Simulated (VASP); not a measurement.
# MgB2 in VASP: a series of runs, part 2 of 2

VASP 6.6.1. Earlier steps stand in the parts before.

## Step 6: Single point, r2SCAN

The input, POSCAR:

```
MgB2
1.0
    3.0850000000      0.0000000000      0.0000000000
   -1.5425000000      2.6716883707      0.0000000000
    0.0000000000      0.0000000000      3.5230000000
Mg B
1 2
Direct
    0.0195880000     -0.0064130000     -0.0098050000
    0.6644080000      0.3216100000      0.4917100000
    0.3363740000      0.6663920000      0.5092550000
```

The input, INCAR.step1:

```
SYSTEM = MgB2
PREC = Accurate
ENCUT = 920
ISMEAR = 0
SIGMA = 0.05
LREAL = .FALSE.
LASPH = .TRUE.
NELM = 120
NBANDS = 15
GGA = PE
ALGO = Normal
EDIFF = 1E-5
LWAVE = .TRUE.
LCHARG = .FALSE.
GGA_COMPAT = .FALSE.
```

The input, INCAR.step2:

```
SYSTEM = MgB2
PREC = Accurate
ENCUT = 920
EDIFF = 1E-6
ISMEAR = 0
SIGMA = 0.05
LREAL = .FALSE.
LASPH = .TRUE.
NELM = 120
ALGO = Normal
ISIF = 2
LWAVE = .FALSE.
LCHARG = .FALSE.
METAGGA = R2SCAN
LMIXTAU = .TRUE.
NBANDS = 15
ISTART = 1
GGA_COMPAT = .FALSE.
```

The input, KPOINTS:

```
Automatic mesh
0
G
  7 7 6
  0 0 0
```

Potentials or basis: VASP PAW PBE potentials, release 64 (Mg_sv, B).

Run with:

```console
> cat potpaw_PBE.64/Mg_sv/POTCAR potpaw_PBE.64/B/POTCAR > POTCAR
> cp INCAR.step1 INCAR
> mpirun -np 1 vasp_std > vasp.out
> cp INCAR.step2 INCAR
> mpirun -np 1 vasp_std > vasp.out
```

Run time: 7.1 min. Hardware: 1 thread of AMD EPYC 7R13 (Zen 3), shared host; peak memory 0.26 GiB.

It converged, with:

```
Free energy            : -19.3823 eV
Pressure               : -1.8 GPa
Largest force          : 0.772 eV/Å
Band gap on the k mesh : zero (bands 8 and 9 overlap by 2.29 eV)
```

Forces in eV/Å, atoms in the order of the input:
```
Mg  -0.293  0.005  0.277
B    0.150  0.202  0.453
B    0.144 -0.207 -0.730
```

Stress tensor (GPa, compression positive):
```
-3.20  0.03 -0.31
 0.03 -2.37  0.09
-0.31  0.09  0.25
```

Levels at points of the mesh, in eV from the Fermi level:
| k point | band 4 | band 5 | band 6 | band 7 | band 8 | band 9 | band 10 | band 11 | band 12 | band 13 |
| --- | --- | --- | --- | --- | --- | --- | --- | --- | --- | --- |
| (0.00, 0.00, 0.00) | -43.15 | -13.06 | -2.95 | 0.32 | 0.74 | 2.14 | 6.53 | 7.01 | 8.62 | 10.96 |
| (0.00, 0.00, 0.50) | -43.16 | -11.78 | -7.55 | 0.71 | 1.14 | 6.82 | 7.33 | 8.67 | 10.48 | 11.16 |

Caveat: the PAW data sets were made with another functional, which shifts forces and pressure a little.

## Step 7: Single point, PBE-based global hybrid with 35 % exact exchange

The input, POSCAR:

```
MgB2
1.0
    3.0850000000      0.0000000000      0.0000000000
   -1.5425000000      2.6716883707      0.0000000000
    0.0000000000      0.0000000000      3.5230000000
Mg B
1 2
Direct
    0.0000000000      0.0000000000      0.0000000000
    0.6666666667      0.3333333333      0.5000000000
    0.3333333333      0.6666666667      0.5000000000
```

The input, INCAR.step1:

```
ALGO = All ; EDIFF = 1E-5
ENCUT = 520 ; GGA = PE
GGA_COMPAT = F ; ISEARCH = 1
ISIF = 2 ; ISMEAR = -1
KPAR = 4 ; LASPH = T
LREAL = F ; LWAVE = T
NBANDS = 11 ; NELM = 300
PREC = Accurate ; SIGMA = 0.05
```

The input, INCAR.step2:

```
AEXX = 0.35 ; ALGO = All
EDIFF = 1E-6 ; ENCUT = 520
GGA = PE ; GGA_COMPAT = F
ISEARCH = 1 ; ISIF = 2
ISMEAR = -1 ; ISTART = 1
KPAR = 4 ; LASPH = T
LCHARG = T ; LHFCALC = T
LREAL = F ; LVHAR = T
LWAVE = F ; NBANDS = 11
NELM = 300 ; PREC = Accurate
PRECFOCK = Normal ; SIGMA = 0.05
```

The input, KPOINTS:

```
k-points
0
Gamma
  6 6 4
```

Potentials or basis: VASP PAW PBE potentials, release 64 (Mg, B).

Run with:

```console
> cat potpaw_PBE.64/Mg/POTCAR potpaw_PBE.64/B/POTCAR > POTCAR
> cp INCAR.step1 INCAR
> mpirun -np 4 vasp_std > vasp.out
> cp INCAR.step2 INCAR
> mpirun -np 4 vasp_std > vasp.out
```

It took 19 min on 4 MPI ranks of Intel Xeon Platinum 8259CL at 2.50GHz (Skylake/Cascade Lake), shared host; peak memory 0.16 GiB.

It converged, with:

| Quantity | Value |
| --- | --- |
| Free energy | -18.3082 eV |
| Pressure | -3.5 GPa |
| Band gap on the k mesh | zero (bands 4 and 5 overlap by 5.83 eV) |

Stress tensor (GPa, compression positive):
```
-0.68  0.00  0.00
 0.00 -0.68  0.00
 0.00  0.00 -9.26
```

Levels at points of the mesh, in eV from the Fermi level:
| k point | band 1 | band 2 | band 3 | band 4 | band 5 | band 6 | band 7 | band 8 |
| --- | --- | --- | --- | --- | --- | --- | --- | --- |
| (0.00, 0.00, 0.00) | -15.52 | -4.18 | -0.69 | -0.54 | 2.66 | 7.75 | 7.76 | 9.84 |
| (0.50, 0.00, 0.00) | -11.11 | -10.16 | -3.62 | 0.85 | 4.38 | 5.08 | 6.60 | 8.70 |
| (0.00, 0.00, 0.50) | -14.08 | -9.50 | 0.61 | 0.76 | 8.13 | 8.15 | 10.07 | 11.89 |
| (0.50, 0.00, 0.50) | -9.97 | -9.10 | -4.89 | -3.26 | -1.83 | 7.11 | 10.37 | 10.62 |

Caveat: the k points lie up to 0.45 Å⁻¹ apart, too coarse for converged energies and pressures of a metal; the PAW data sets were made with another functional, which shifts forces and pressure a little.

## Step 8: Overview

```csv
level,potentials or basis,cell,k mesh,cutoff (eV),smearing,grid for exact exchange (PRECFOCK),share of exact exchange,screening parameter,second try,gap on the mesh (eV),pressure (GPa),largest force (eV/Å)
r2SCAN,"VASP PAW PBE potentials, release 64 (Mg, B)","a = 3.085, b = 3.085, c = 3.523 Å, angles 90.0, 90.0, 120.0°, 3 atoms, atomic positions A",14 × 14 × 10,520,gaussian 0.05 eV,-,-,-,-,none,-2.3,0.77
PBE,"VASP PAW PBE potentials, release 64 (Mg_sv, B)","a = 3.085, b = 3.085, c = 3.523 Å, angles 90.0, 90.0, 120.0°, 3 atoms, atomic positions B",16 × 16 × 12,840,gaussian 0.1 eV,-,-,-,-,none,-1.2,-
PBE,"VASP PAW PBE potentials, release 64 (Mg_sv, B)","a = 3.085, b = 3.085, c = 3.523 Å, angles 90.0, 90.0, 120.0°, 3 atoms, atomic positions B",14 × 14 × 10,840,gaussian 0.1 eV,-,-,-,-,none,-1.1,-
HSE06,"VASP PAW PBE potentials, release 64 (Mg, B)","a = 3.088, b = 3.088, c = 3.429 Å, angles 90.0, 90.0, 120.0°, 3 atoms, atomic positions B",6 × 6 × 4,520,fermi-dirac 0.05 eV,Normal,0.25,0.2079 1/Å,-,none,-0.2,-
r2SCAN,"VASP PAW PBE potentials, release 64 (Mg_sv, B)","a = 3.085, b = 3.085, c = 3.523 Å, angles 90.0, 90.0, 120.0°, 3 atoms, atomic positions A",7 × 7 × 6,920,gaussian 0.05 eV,-,-,-,-,none,-1.8,0.77
PBE-based global hybrid with 35 % exact exchange,"VASP PAW PBE potentials, release 64 (Mg, B)","a = 3.085, b = 3.085, c = 3.523 Å, angles 90.0, 90.0, 120.0°, 3 atoms, atomic positions B",6 × 6 × 4,520,fermi-dirac 0.05 eV,Normal,0.35,-,not_converged,none,-3.5,-
```

Alike in all rows: task single point; no spin polarisation.

Caveats: some runs use coarse meshes; the PAW data sets were made with another functional, which shifts forces and pressure a little (at least some runs).

Absolute energies hang on the potentials; compare differences alone.
